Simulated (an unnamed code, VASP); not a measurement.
**Two plane-wave programs on As**

```xyz
2
Lattice="3.6179 0.0000 0.0000 -1.8089 3.1332 0.0000 0.0000 0.0000 22.4800" Properties=species:S:1:pos:R:3 pbc="T T T"
As    0.0000    0.0000   13.4772
As    1.8089    1.0444   14.8603
```

Alike in both runs: task single point; functional PBE; dispersion D3(BJ); k mesh 12 × 12 × 1; occupations gaussian, width 0.04 eV; no spin polarisation.

|  | VASP | unnamed code |
| --- | --- | --- |
| version | VASP 6.6.1 | unnamed code |
| potentials or method | VASP PAW PBE potentials, release 64 (As) | scalar-relativistic, plane waves, PAW |
| plane-wave cutoff (eV) | 400 | 420 |
| valence electrons in the cell | 10 | 30 |

|  | VASP | unnamed code | unnamed code less VASP |
| --- | --- | --- | --- |
| gap on the k mesh at the Fermi level (eV) | 1.69 | 1.68 | -0.004 |
| least direct gap on the mesh (eV) | 1.92 | 1.93 | +0.013 |
| rms of the force components (eV/Å) | 0.067 | 0.019 | -0.0479 |

Atom by atom the forces differ by 0.048 eV/Å (rms over components). VASP's potentials hold 10 valence electrons a cell and the unnamed code's 30, so a difference there can come from the potentials and not from the codes.

Cost of the runs:

- unnamed code: 7.1 s of wall time on 2 threads of an Intel Xeon Platinum 8259CL (Skylake/Cascade Lake), started by `dft run input.yaml --threads 2 --pin off --max-ram 5120MiB --backend cpu --events-out ev --progress --plain --runs-dir out`.

Each time is that of a single run on a host shared with other jobs, which can slow it. A run may also have computed things that aren't shown. The unnamed code was a development build. These times show the scale of the cost.
